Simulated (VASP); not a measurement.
# C (Fd-3m) in VASP: elastic constants with PBE

Aim: the elastic constants of C with PBE.

All numbers are computed with VASP 6.6.1; they aren't measurements. Logs are shortened: lines on timing, memory, paths and dates and some standing lists are left out, and cuts for length are marked.

## 1. The cell of the first run

It takes space group Fd-3m (No. 227, cubic). Conventional cell: a = 3.572 Å, b = 3.572 Å, c = 3.572 Å, α = 90.00°, β = 90.00°, γ = 90.00°. C (site symmetry -43m) has 4 C at 1.55 Å within 2.1 Å.

## 2. Elastic constants, PBE

INCAR reads:

```
SYSTEM = C
  PREC = Accurate
  ENCUT = 600
  EDIFF = 1E-8
  ISMEAR = 0
  SIGMA = 0.01
  LREAL = .FALSE.
  LASPH = .TRUE.
  NELM = 120
  ALGO = Normal
  ISIF = 3
  LWAVE = .FALSE.
  LCHARG = .FALSE.
  GGA = PE
  NBANDS = 11
  IBRION = 6
  NFREE = 2
  POTIM = 0.015
  NSW = 1
  GGA_COMPAT = .FALSE.
```

KPOINTS reads:

```
regular mesh
0
G
  10 10 10
  0 0 0
```

POSCAR reads:

```
C
1.0
    0.0000000000      1.7857721271      1.7857721271
    1.7857721271      0.0000000000      1.7857721271
    1.7857721271      1.7857721271      0.0000000000
C
2
Direct
    0.0000000000      0.0000000000      0.0000000000
    0.2500000000      0.2500000000      0.2500000000
```

Potentials or basis: VASP PAW PBE potentials, release 64 (C).

Run with:

```console
cat potpaw_PBE.64/C/POTCAR > POTCAR
mpirun -np 1 vasp_std > vasp.out
```

OUTCAR:

```text
SYSTEM = C
   PREC = Accurate
   ENCUT = 600
   EDIFF = 1E-8
   ISMEAR = 0
   LREAL = .FALSE.
   LASPH = .TRUE.
   NELM = 120
   ISIF = 3
   GGA = PE
   IBRION = 6
   NFREE = 2
   POTIM = 0.015
   NSW = 1

 ion  position               nearest neighbor table
   1  0.000  0.000  0.000-   2 1.55   2 1.55   2 1.55   2 1.55
   2  0.250  0.250  0.250-   1 1.55   1 1.55   1 1.55   1 1.55

  LATTYP: Found a face centered cubic cell.
 ALAT       =     3.5715442542

  Lattice vectors:

 A1 = (   0.0000000000,   1.7857721271,   1.7857721271)
 A2 = (   1.7857721271,   0.0000000000,   1.7857721271)
 A3 = (   1.7857721271,   1.7857721271,   0.0000000000)

Analysis of symmetry for initial positions (statically):
=====================================================================
 Subroutine PRICEL returns:
 Original cell was already a primitive cell.

 Routine SETGRP: Setting up the symmetry group for a
 face centered cubic supercell.

 Subroutine GETGRP returns: Found 48 space group operations
 (whereof 24 operations were pure point group operations)
 out of a pool of 48 trial point group operations.

The static configuration has the point symmetry T_d .
 The point group associated with its full space group is O_h .

Analysis of symmetry for dynamics (positions and initial velocities):
=====================================================================
 Subroutine PRICEL returns:
 Original cell was already a primitive cell.

 Routine SETGRP: Setting up the symmetry group for a
 face centered cubic supercell.

 Subroutine GETGRP returns: Found 48 space group operations
 (whereof 24 operations were pure point group operations)
 out of a pool of 48 trial point group operations.

The dynamic configuration has the point symmetry T_d .
 The point group associated with its full space group is O_h .

 Subroutine INISYM returns: Found 48 space group operations
 (whereof 24 operations are pure point group operations),
 and found     1 'primitive' translations

----------------------------------------------------------------------------------------

                                     Primitive cell

  volume of cell :      11.3896

  direct lattice vectors                    reciprocal lattice vectors
     0.000000000  1.785772127  1.785772127    -0.279990931  0.279990931  0.279990931
     1.785772127  0.000000000  1.785772127     0.279990931 -0.279990931  0.279990931
     1.785772127  1.785772127  0.000000000     0.279990931  0.279990931 -0.279990931

  length of vectors
     2.525463161  2.525463161  2.525463161     0.484958518  0.484958518  0.484958518

  position of ions in fractional coordinates (direct lattice)
     0.000000000  0.000000000  0.000000000
     0.250000000  0.250000000  0.250000000

  ion indices of the primitive-cell ions
   primitive index   ion index
                 1           1
                 2           2

----------------------------------------------------------------------------------------

 KPOINTS: regular mesh

Automatic generation of k-mesh.
 Grid dimensions read from file:
 generate k-points for:   10   10   10

 Generating k-lattice:

  Cartesian coordinates                     Fractional coordinates (reciprocal lattice)
    -0.027999093  0.027999093  0.027999093     0.100000000  0.000000000  0.000000000
     0.027999093 -0.027999093  0.027999093     0.000000000  0.100000000  0.000000000
     0.027999093  0.027999093 -0.027999093     0.000000000  0.000000000  0.100000000

  Length of vectors
     0.048495852  0.048495852  0.048495852

  Shift w.r.t. Gamma in fractional coordinates (k-lattice)
     0.000000000  0.000000000  0.000000000

[... 94 lines left out ...]
  ---------------------------------------------------
  ext. energy  EPLUGINS =         0.00000000
  ---------------------------------------------------
  free energy    TOTEN  =       -18.19043981 eV

  energy without entropy =      -18.19043981  energy(sigma->0) =      -18.19043981

------------------------ aborting loop because EDIFF is reached ----------------------------------------

  FORCE on cell =-STRESS in cart. coord.  units (eV):
  Direction    XX          YY          ZZ          XY          YZ          ZX
  --------------------------------------------------------------------------------------
  -------------------------------------------------------------------------------------
  Total        0.0006190      0.0006190      0.0006190     -0.0000000      0.0000000      0.0000000
  in kB        0.0870690      0.0870690      0.0870690     -0.0000000      0.0000000      0.0000000
  external PRESSURE =       0.0870690 kB  Pullay stress =       0.0000000 kB
[... 89 lines left out ...]
  FREE ENERGIE OF THE ION-ELECTRON SYSTEM (eV)
  ---------------------------------------------------
  free  energy   TOTEN  =       -18.1819295704 eV

  energy  without entropy=      -18.1819295704  energy(sigma->0) =      -18.18192957

[... ionic steps 4 to 12 ...]

--------------------------------------- Ionic step       13  -------------------------------------------

 number of electron       7.9999999 magnetization

 E-fermi :   9.8875     XC(G=0): -13.2304

 val. band max:        9.6732189417   @ k =   0.0000   0.0000   0.0000
 cond. band min:      13.7960534726   @ k =   0.4000   0.0000   0.4000
 fundamental gap:      4.1228345309
 Fermi energy:         9.8875073336

 k-point     1 :       0.0000    0.0000    0.0000
  band No.  band energies     occupation
      1     -11.7528      2.00000
      2       9.6663      2.00000
      3       9.6692      2.00000
      4       9.6732      2.00000
      5      15.0236      0.00000
      6      15.2361      0.00000
      7      15.4774      0.00000
      8      22.9255      0.00000
      9      28.9176      0.00000
     10      36.1619      0.00000
     11      36.1689      0.00000
[... 393 lines left out ...]
--------------------------------------- Ionic step       15  -------------------------------------------

 number of electron       7.9999999 magnetization

 Free energy of the ion-electron system (eV)
  ---------------------------------------------------
  ext. energy  EPLUGINS =         0.00000000
  ---------------------------------------------------
  free energy    TOTEN  =       -18.18628277 eV

  energy without entropy =      -18.18628277  energy(sigma->0) =      -18.18628277

 E-fermi :  10.0886     XC(G=0): -13.2305

 val. band max:        9.8994822954   @ k =   0.0000   0.0000   0.0000
 cond. band min:      13.8269877050   @ k =   0.4000   0.4000   0.0000
 fundamental gap:      3.9275054096
 Fermi energy:        10.0886282203

 k-point     1 :       0.0000    0.0000    0.0000
  band No.  band energies     occupation
      1     -11.7525      2.00000
      2       9.4408      2.00000
      3       9.6733      2.00000
      4       9.8995      2.00000
      5      15.0476      0.00000
      6      15.2452      0.00000
      7      15.4536      0.00000
      8      22.9081      0.00000
      9      28.9119      0.00000
     10      36.1615      0.00000
     11      36.1628      0.00000
[... 351 lines left out ...]
  FREE ENERGIE OF THE ION-ELECTRON SYSTEM (eV)
  ---------------------------------------------------
  free  energy   TOTEN  =       -18.1862827740 eV

  energy  without entropy=      -18.1862827740  energy(sigma->0) =      -18.18628277

 INTERNAL STRAIN TENSORS FROM STRAINED CELLS
 ============================================

 INTERNAL STRAIN TENSOR FOR ION    1 for displacements in x,y,z  (eV/Angst):
          X           Y           Z          XY          YZ          ZX
  --------------------------------------------------------------------------------
  x     0.00000     0.00000     0.00000    -0.00000     2.90074    -0.00000
  y    -0.00000    -0.00000     0.00000    -0.00000     0.00000     2.90050
  z    -0.00000     0.00000     0.00000     2.90068     0.00000     0.00000

 INTERNAL STRAIN TENSORS FROM DISPLACED ATOMS
 ============================================

 INTERNAL STRAIN TENSOR FOR ION    1 for displacements in x,y,z  (eV/Angst):
          X           Y           Z          XY          YZ          ZX
  --------------------------------------------------------------------------------
  x     0.00000     0.00000     0.00000     0.00000     2.89867     0.00000
  y    -0.00000     0.00000    -0.00000     0.00000     0.00000     2.89867
  z     0.00000     0.00000     0.00000     2.89867     0.00000     0.00000

 INTERNAL STRAIN TENSOR FOR ION    2 for displacements in x,y,z  (eV/Angst):
          X           Y           Z          XY          YZ          ZX
  --------------------------------------------------------------------------------
  x    -0.00000    -0.00000    -0.00000     0.00000    -2.89867     0.00000
  y     0.00000    -0.00000     0.00000     0.00000     0.00000    -2.89867
  z    -0.00000    -0.00000    -0.00000    -2.89867     0.00000     0.00000

 Eigenvectors and eigenvalues of the dynamical matrix
 ----------------------------------------------------

   1 f  =   38.774044 THz   243.624501 2PiTHz 1293.362875 cm-1   160.356487 meV
             X         Y         Z           dx          dy          dz
      0.000000  0.000000  0.000000     0.000000   -0.707107    0.000000
      0.892886  0.892886  0.892886     0.000000    0.707107    0.000000
[... 21 lines left out ...]
   6 f  =    0.000000 THz     0.000000 2PiTHz    0.000000 cm-1     0.000000 meV
             X         Y         Z           dx          dy          dz
      0.000000  0.000000  0.000000     0.000000    0.000000    0.707107
      0.892886  0.892886  0.892886     0.000000    0.000000    0.707107

--------------------------------------------------------------------------------------------------------

 ELASTIC MODULI CONTR FROM IONIC RELAXATION (kBar)
 Direction    XX          YY          ZZ          XY          YZ          ZX
 --------------------------------------------------------------------------------
 XX          -0.0000     -0.0000     -0.0000     -0.0000     -0.0000      0.0000
 YY          -0.0000     -0.0000     -0.0000     -0.0000     -0.0000     -0.0000
 ZZ          -0.0000     -0.0000     -0.0000     -0.0000     -0.0000      0.0000
 XY          -0.0000     -0.0000     -0.0000    -31.9940      0.0000      0.0000
 YZ          -0.0000     -0.0000     -0.0000      0.0000    -31.9940      0.0000
 ZX           0.0000     -0.0000      0.0000      0.0000      0.0000    -31.9940
 --------------------------------------------------------------------------------

 TOTAL ELASTIC MODULI (kBar)
 Direction    XX          YY          ZZ          XY          YZ          ZX
 --------------------------------------------------------------------------------
 XX       10495.0518   1242.9969   1242.9969     -0.0000      0.0000      0.0000
 YY        1242.9969  10495.0518   1242.9969     -0.0000      0.0000     -0.0000
 ZZ        1242.9969   1242.9969  10495.0518     -0.0000     -0.0000     -0.0000
 XY          -0.0000     -0.0000     -0.0000   5594.7193      0.0000      0.0000
 YZ           0.0000      0.0000     -0.0000      0.0000   5594.7193      0.0000
 ZX           0.0000     -0.0000     -0.0000      0.0000      0.0000   5594.7193
 --------------------------------------------------------------------------------
```

It took 4.2 min on 1 thread of Intel Xeon (Emerald Rapids), shared host; peak memory 0.18 GiB.

What came out:

```
Elastic constants C11, C12, C44 : 1050, 124, 559 GPa
Voigt bulk modulus              : 433 GPa
Highest phonon frequency at Γ   : 1293 cm⁻¹
```

Phonon frequencies in cm⁻¹ (negative: imaginary):
```
              q point           frequencies
(0.000, 0.000, 0.000)  0 0 0 1293 1293 1293
```

Elastic tensor in Voigt notation (GPa, in the Cartesian axes of the cell as first typed):
```
1050  124  124    0    0    0
 124 1050  124    0    0    0
 124  124 1050    0    0    0
   0    0    0  559    0    0
   0    0    0    0  559    0
   0    0    0    0    0  559
```

Clamped-ion elastic tensor (GPa):
```
1050  124  124    0    0    0
 124 1050  124    0    0    0
 124  124 1050    0    0    0
   0    0    0  563    0    0
   0    0    0    0  563    0
   0    0    0    0    0  563
```
